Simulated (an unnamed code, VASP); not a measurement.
**Two plane-wave programs on ZnSn2N2**

The input INCAR:

```
PREC = Accurate ; ENCUT = 520
EDIFF = 1E-6 ; ISMEAR = 0
SIGMA = 0.1 ; LREAL = False
LASPH = True ; NELM = 60
ALGO = Normal ; ISIF = 2
LWAVE = False ; LCHARG = True
GGA = PE ; LELF = True
LVHAR = True ; NBANDS = 33
```

File KPOINTS:

```
regular mesh
0
Gamma
  6 6 4
```

POSCAR

```
ZnSn2N2
1.0
    4.2894403500      0.0000000000      0.0000000000
   -2.1447201700      3.7147643100      0.0000000000
    0.0000000000      0.0000000000      6.2751781600
Zn Sn N
1 2 2
Direct
    0.0000000000      0.0000000000      0.0000000000
    0.3333333300      0.6666666700      0.5000000000
    0.6666666700      0.3333333300      0.5000000000
    0.3333333300      0.6666666700      0.0000000000
    0.6666666700      0.3333333300      0.0000000000
```

Input for the unnamed code:

```yaml
crystal:
  lattice:
    - [4.28944035, 0.0, 0.0]
    - [-2.14472017, 3.71476431, 0.0]
    - [0.0, 0.0, 6.27517816]
  atoms:
    - { symbol: Zn, position: [0.0, 0.0, 0.0] }
    - { symbol: Sn, position: [0.33333333, 0.66666667, 0.5] }
    - { symbol: Sn, position: [0.66666667, 0.33333333, 0.5] }
    - { symbol: "N", position: [0.33333333, 0.66666667, 0.0] }
    - { symbol: "N", position: [0.66666667, 0.33333333, 0.0] }
basis:
  ecutwfc: 420
kpoints:
  mp_grid: { grid: [6, 6, 4] }
hamiltonian:
  xc: pbe
scf:
  occupations: { method: gaussian, width: 0.1 }
  lower_state_search: "off"
output:
  forces: true
  stress: true
  eigenvalues: true
```

Alike in both runs: task single point; functional PBE; k mesh 6 × 6 × 4; occupations gaussian, width 0.1 eV; no spin polarisation.

|  | VASP | unnamed code |
| --- | --- | --- |
| version | VASP 6.6.1 | unnamed code |
| potentials or method | VASP PAW PBE potentials, release 64 (Zn, Sn_d, N) | scalar-relativistic, plane waves, PAW |
| plane-wave cutoff (eV) | 520 | 420 |
| valence electrons in the cell | 50 | 50 |

The unnamed code gave:

- gap on the k mesh at the Fermi level (eV): none
- pressure (GPa): 2.4
- traceless stress, the component that is largest in VASP (GPa): -17.89

Q: What did VASP give for the same quantities?

A: gap on the k mesh at the Fermi level (eV): none; pressure (GPa): 2.4; traceless stress, the component that is largest in VASP (GPa): -17.87.

A gap of «none» marks a metal or a gap that the smearing closes.

How long it took:

|  | unnamed code | VASP |
| --- | --- | --- |
| wall time | 5.3 s | not given |
| run on | 1 thread | 1 core |
| processor | Arm Neoverse V1 | Intel Xeon 8259CL |
| launch command | `dft run input.yaml --threads 1 --pin off --max-ram 2560MiB --backend cpu --events-out ev --progress --plain --runs-dir out` | `mpirun -np 1 vasp_std > vasp.out` |

Each time is that of a single run on a shared host, so it is rough. A time includes anything else that the run computed. The unnamed code was a development build. These times show the scale of the cost.
